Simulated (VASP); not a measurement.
# Ba2TeMo2 (R-3m) in VASP: single point with PBE

Aim: the single point of Ba2TeMo2 with PBE.

Everything below comes from runs of VASP 6.6.1. Logs are shortened: lines on timing, memory, paths and dates and some standing lists are left out, and cuts for length are marked.

## Step 1: The cell of the first run

It takes space group R-3m (No. 166, trigonal). Conventional cell: a = 5.804 Å, b = 5.804 Å, c = 15.989 Å, α = 90.00°, β = 90.00°, γ = 120.00°. Within 4.4 Å of Ba (site symmetry 3m) lie 7 Mo at 3.35 to 3.86 Å and 4 Te at 3.55 to 3.79 Å and 3 Ba at 3.79 Å. Te (site symmetry -3m) has 8 Ba at 3.55 to 3.79 Å and 6 Mo at 3.73 Å within 4.7 Å. Mo (site symmetry 3m) has 1 Mo at 2.05 Å within 2.7 Å.

The cell was generated, and may not be a known phase.

## Step 2: Single point, PBE

File INCAR:

```
SYSTEM = Ba2TeMo2
ALGO = Normal
EDIFF = 1E-6
ENCUT = 500
GGA = PE
GGA_COMPAT = .False.
ISIF = 2
ISMEAR = 0
LASPH = .True.
LCHARG = .False.
LREAL = .False.
LWAVE = .False.
NBANDS = 35
NELM = 120
PREC = Accurate
SIGMA = 0.2
```

File KPOINTS:

```
k-points
0
Gamma
  4 4 4
  0 0 0
```

File POSCAR:

```
Ba2TeMo2
1.0
    2.9018473284      1.6753823362      5.3297839561
   -2.9018473284      1.6753823362      5.3297839561
    0.0000000000     -3.3507646724      5.3297839561
Ba Te Mo
2 1 2
Direct
    0.7219073359      0.7219073359      0.7219073359
    0.2780926641      0.2780926641      0.2780926641
    0.5000000000      0.5000000000      0.5000000000
    0.0641854785      0.0641854785      0.0641854785
    0.9358145215      0.9358145215      0.9358145215
```

Potentials or basis: VASP PAW PBE potentials, release 64 (Ba_sv, Te, Mo_sv).

Run with:

```console
$ cat potpaw_PBE.64/Ba_sv/POTCAR potpaw_PBE.64/Te/POTCAR potpaw_PBE.64/Mo_sv/POTCAR > POTCAR
$ mpirun -np 1 vasp_std > vasp.out
```

OUTCAR:

```text
SYSTEM = Ba2TeMo2
   EDIFF = 1E-6
   ENCUT = 500
   GGA = PE
   ISIF = 2
   ISMEAR = 0
   LASPH = .True.
   LREAL = .False.
   NELM = 120
   PREC = Accurate

 ion  position               nearest neighbor table
   1  0.722  0.722  0.722-   4 3.35   4 3.35   4 3.35   5 3.42   3 3.55   2 3.79   2 3.79   2 3.79
                             3 3.79   3 3.79   3 3.79   5 3.86   5 3.86   5 3.86
   2  0.278  0.278  0.278-   5 3.35   5 3.35   5 3.35   4 3.42   3 3.55   1 3.79   1 3.79   1 3.79
                             3 3.79   3 3.79   3 3.79   4 3.86   4 3.86   4 3.86
   3  0.500  0.500  0.500-   1 3.55   2 3.55   2 3.79   2 3.79   1 3.79   1 3.79   2 3.79   1 3.79

   4  0.064  0.064  0.064-   5 2.05   1 3.35   1 3.35   1 3.35   2 3.42   2 3.86   2 3.86   2 3.86

   5  0.936  0.936  0.936-   4 2.05   2 3.35   2 3.35   2 3.35   1 3.42   1 3.86   1 3.86   1 3.86

  LATTYP: Found a trigonal (rhomboedric) cell.
 ALAT       =     6.2955715315
 COS(alpha) =     0.5750784184

  Lattice vectors:

 A1 = (   2.9018473284,   1.6753823362,   5.3297839561)
 A2 = (  -2.9018473284,   1.6753823362,   5.3297839561)
 A3 = (   0.0000000000,  -3.3507646724,   5.3297839561)

Analysis of symmetry for initial positions (statically):
=====================================================================
 Subroutine PRICEL returns:
 Original cell was already a primitive cell.

 Routine SETGRP: Setting up the symmetry group for a
 trigonal (rhombohedral) supercell.

 Subroutine GETGRP returns: Found 12 space group operations
 (whereof 12 operations were pure point group operations)
 out of a pool of 12 trial point group operations.

The static configuration has the point symmetry D_3d.

Analysis of symmetry for dynamics (positions and initial velocities):
=====================================================================
 Subroutine PRICEL returns:
 Original cell was already a primitive cell.

 Routine SETGRP: Setting up the symmetry group for a
 trigonal (rhombohedral) supercell.

 Subroutine GETGRP returns: Found 12 space group operations
 (whereof 12 operations were pure point group operations)
 out of a pool of 12 trial point group operations.

The dynamic configuration has the point symmetry D_3d.

 Subroutine INISYM returns: Found 12 space group operations
 (whereof 12 operations are pure point group operations),
 and found     1 'primitive' translations

----------------------------------------------------------------------------------------

                                     Primitive cell

  volume of cell :     155.4710

  direct lattice vectors                    reciprocal lattice vectors
     2.901847328  1.675382336  5.329783956     0.172304034  0.099479780  0.062541622
    -2.901847328  1.675382336  5.329783956    -0.172304034  0.099479780  0.062541622
     0.000000000 -3.350764672  5.329783956     0.000000000 -0.198959561  0.062541622

  length of vectors
     6.295571532  6.295571532  6.295571532     0.208557813  0.208557813  0.208557813

  position of ions in fractional coordinates (direct lattice)
     0.721907336  0.721907336  0.721907336
     0.278092664  0.278092664  0.278092664
     0.500000000  0.500000000  0.500000000
     0.064185479  0.064185479  0.064185479
     0.935814521  0.935814521  0.935814521

  ion indices of the primitive-cell ions
   primitive index   ion index
                 1           1
                 2           2
                 3           3
                 4           4
                 5           5

----------------------------------------------------------------------------------------

 KPOINTS: k-points

Automatic generation of k-mesh.
 Grid dimensions read from file:
 generate k-points for:    4    4    4

 Generating k-lattice:

  Cartesian coordinates                     Fractional coordinates (reciprocal lattice)
     0.043076008  0.024869945  0.015635405     0.250000000 -0.000000000  0.000000000
    -0.043076008  0.024869945  0.015635405    -0.000000000  0.250000000  0.000000000
     0.000000000 -0.049739890  0.015635405     0.000000000  0.000000000  0.250000000

  Length of vectors
     0.052139453  0.052139453  0.052139453

  Shift w.r.t. Gamma in fractional coordinates (k-lattice)
     0.000000000  0.000000000  0.000000000

 Subroutine IBZKPT returns following result:
 ===========================================

 Found     13 irreducible k-points:

 Following reciprocal coordinates:
            Coordinates               Weight
  0.000000  0.000000  0.000000      1.000000
  0.250000 -0.000000  0.000000      6.000000
  0.500000 -0.000000  0.000000      3.000000
  0.250000  0.250000  0.000000      6.000000
  0.500000  0.250000  0.000000     12.000000
 -0.250000  0.250000  0.000000      6.000000
  0.500000  0.500000  0.000000      3.000000
  0.250000  0.250000  0.250000      2.000000
  0.500000  0.250000  0.250000      6.000000
 -0.250000  0.250000  0.250000      6.000000
  0.500000  0.500000  0.250000      6.000000
 -0.250000  0.500000  0.250000      6.000000
  0.500000  0.500000  0.500000      1.000000
   k-points           NKPTS =     13   k-points in BZ     NKDIM =     13   number of bands    NBANDS=     35
   number of dos      NEDOS =    301   number of ions     NIONS =      5
   total plane-waves  NPLWV = 110592
   dimension x,y,z NGX =    48 NGY =   48 NGZ =   48
   dimension x,y,z NGXF=    96 NGYF=   96 NGZF=   96
   ions per type =               2   1   2
   NGX,Y,Z   is equivalent  to a cutoff of  12.68, 12.68, 12.68 a.u.
   NGXF,Y,Z  is equivalent  to a cutoff of  25.35, 25.35, 25.35 a.u.
 SYSTEM =  Ba2TeMo2
   PREC   = accura    normal or accurate (medium, high low for compatibility)
   ISTART =      0    job   : 0-new  1-cont  2-samecut
   ICHARG =      2    charge: 1-file 2-atom 10-const
   ISPIN  =      1    spin polarized calculation?
   LNONCOLLINEAR =      F non collinear calculations
   LSORBIT =      F    spin-orbit coupling
   LASPH  =      T    aspherical Exc in radial PAW
   ENCUT  =  500.0 eV  36.75 Ry    6.06 a.u.  11.48 11.48 11.48*2*pi/ulx,y,z
   NELM   =    120;   NELMIN=  2; NELMDL= -5     # of ELM steps
   EDIFF  = 0.1E-05   stopping-criterion for ELM
   LREAL  =      F    real-space projection
   EDIFFG = 0.1E-04   stopping-criterion for IOM
   NSW    =      0    number of steps for IOM
   IBRION =     -1    ionic relax: 0-MD 1-quasi-New 2-CG
   NFREE  =      0    steps in history (QN), initial steepest desc. (CG)
   ISIF   =      2    stress and relaxation
   ISYM   =      2    0-nonsym 1-usesym 2-fastsym
   POTIM  = 0.5000    time-step for ionic-motion
   TEBEG  =    0.0;   TEEND  =   0.0 temperature during run
   PSTRESS=    0.0 pullay stress
   NELECT =      54.0000    total number of electrons
   NUPDOWN=      -1.0000    fix difference up-down
   EMIN   =  10.00;   EMAX   =-10.00  energy-range for DOS
   EFERMI =   0.00;   METHOD = LEGACY
   ISMEAR =     0;   SIGMA  =   0.20  broadening in eV -4-tet -1-fermi 0-gaus
   EFERMI_NEDOS =   21; number of points for ismear=-14 and -15
   IALGO  =     38    algorithm
   IMIX   =      4    mixing-type and parameters
     AMIX     =   0.40;   BMIX     =  1.00
     AMIX_MAG =   1.60;   BMIX_MAG =  1.00
  volume/ion in A,a.u.               =      31.09       209.83
  Fermi-wavevector in a.u.,A,eV,Ry     =   1.150773  2.174646 18.017900  1.324278
  Thomas-Fermi vector in A             =   2.287435
   LORBIT       =      0    0 simple, 1 ext, 2 COOP (PROOUT), +10 PAW based schemes
   GGA     = PE    functional components
   LHFCALC =     F    Hartree Fock is set to
   AEXX    =    0.0000 exact exchange contribution
   IVDW    =     0    specifies the selected vdW correction
   LEPSILON=     F    determine dielectric tensor
   LRPA    =     F    only Hartree local field effects (RPA)
 non-spin polarized calculation
 Gauss-broadening in eV      SIGMA  =   0.20
  energy-cutoff  :      500.00
  volume of cell :      155.47
 maximum number of plane-waves:      3970
 NGX is ok and might be reduce to    48

 number of electron      53.9999999 magnetization

 Free energy of the ion-electron system (eV)
  ---------------------------------------------------
  ext. energy  EPLUGINS =         0.00000000
  ---------------------------------------------------
  free energy    TOTEN  =       -26.49301161 eV

  energy without entropy =      -26.35744287  energy(sigma->0) =      -26.42522724

 E-fermi :   5.5038     XC(G=0):  -9.7287

 val. band max:        5.4807329260   @ k =   0.5000   0.5000   0.0000
 cond. band min:       5.5076474959   @ k =   0.5000   0.2500   0.0000
 fundamental gap:      0.0269145699
 Fermi energy:         5.5037514462

 k-point     1 :       0.0000    0.0000    0.0000
  band No.  band energies     occupation
      1     -55.7572      2.00000
      2     -54.8229      2.00000
      3     -31.5895      2.00000
      4     -29.6178      2.00000
      5     -29.6178      2.00000
      6     -29.0024      2.00000
[... 27 lines left out ...]
     34       7.8899      0.00000
     35       8.2152      0.00000

 k-point     2 :       0.2500   -0.0000    0.0000
  band No.  band energies     occupation
      1     -55.7572      2.00000
      2     -54.8229      2.00000
      3     -31.5893      2.00000
      4     -29.6185      2.00000
      5     -29.6178      2.00000
      6     -29.0024      2.00000
[... 27 lines left out ...]
     34       7.7709      0.00000
     35       8.1444      0.00000

 k-point     3 :       0.5000   -0.0000    0.0000
  band No.  band energies     occupation
      1     -55.7572      2.00000
      2     -54.8229      2.00000
      3     -31.5891      2.00000
      4     -29.6193      2.00000
      5     -29.6178      2.00000
      6     -29.0025      2.00000
[... 27 lines left out ...]
     34       7.7084      0.00000
     35       8.0987      0.00000
[... 305 lines left out ...]
 k-point    12 :      -0.2500    0.5000    0.2500
  band No.  band energies     occupation
      1     -55.7572      2.00000
      2     -54.8229      2.00000
      3     -31.5887      2.00000
      4     -29.6188      2.00000
      5     -29.6187      2.00000
      6     -29.0025      2.00000
[... 27 lines left out ...]
     34       7.6345      0.00000
     35       7.9525      0.00000

 k-point    13 :       0.5000    0.5000    0.5000
  band No.  band energies     occupation
      1     -55.7571      2.00000
      2     -54.8230      2.00000
      3     -31.5884      2.00000
      4     -29.6184      2.00000
      5     -29.6184      2.00000
      6     -29.0016      2.00000
[... 27 lines left out ...]
     34       7.4632      0.00000
     35       8.1164      0.00000

------------------------ aborting loop because EDIFF is reached ----------------------------------------

  FORCE on cell =-STRESS in cart. coord.  units (eV):
  Direction    XX          YY          ZZ          XY          YZ          ZX
  --------------------------------------------------------------------------------------
  -------------------------------------------------------------------------------------
  Total        0.8271221      0.8271221      1.5936795      0.0000000      0.0000000      0.0000000
  in kB        8.5237530      8.5237530     16.4233675      0.0000000      0.0000000      0.0000000
  external PRESSURE =      11.1569578 kB  Pullay stress =       0.0000000 kB

 VOLUME and BASIS-vectors are now :
 -----------------------------------------------------------------------------
  energy-cutoff  :      500.00
  volume of cell :      155.47
      direct lattice vectors                 reciprocal lattice vectors
     2.901847328  1.675382336  5.329783956     0.172304034  0.099479780  0.062541622
    -2.901847328  1.675382336  5.329783956    -0.172304034  0.099479780  0.062541622
     0.000000000 -3.350764672  5.329783956     0.000000000 -0.198959561  0.062541622

 POSITION                                       TOTAL-FORCE (eV/Angst)
 -----------------------------------------------------------------------------------
      0.00000      0.00000     11.54283         0.000000     -0.000000      0.061714
      0.00000      0.00000      4.44652         0.000000      0.000000     -0.061714
      0.00000      0.00000      7.99468         0.000000     -0.000000     -0.000000
      0.00000      0.00000      1.02628         0.000000     -0.000000      0.576617
      0.00000      0.00000     14.96307         0.000000     -0.000000     -0.576617
 -----------------------------------------------------------------------------------
    total drift:                               -0.000000     -0.000000      0.000000

  FREE ENERGIE OF THE ION-ELECTRON SYSTEM (eV)
  ---------------------------------------------------
  free  energy   TOTEN  =       -26.4930116091 eV

  energy  without entropy=      -26.3574428674  energy(sigma->0) =      -26.42522724
```

It took 1.8 min on 1 thread of Intel Xeon 8481C, shared host; peak memory 0.35 GiB.

What came out:

```
Free energy            : -26.4930 eV
Pressure               : 1.1 GPa
Largest force          : 0.577 eV/Å
Band gap on the k mesh : zero (bands 27 and 28 overlap by 0.53 eV)
```

Forces in eV/Å, atoms in the order of the input:
```
Ba   0.000  0.000  0.062
Ba   0.000  0.000 -0.062
Te   0.000  0.000  0.000
Mo   0.000  0.000  0.577
Mo   0.000  0.000 -0.577
```

Stress tensor (GPa, compression positive):
```
0.85 0.00 0.00
0.00 0.85 0.00
0.00 0.00 1.64
```

Caveat: atoms lie so close that the PAW spheres overlap strongly, which falsifies energies and pressures; spin-orbit coupling is left out, which moves the levels of the heavy elements.

The gap in the log of VASP goes by the Fermi energy; the results here count the filled bands.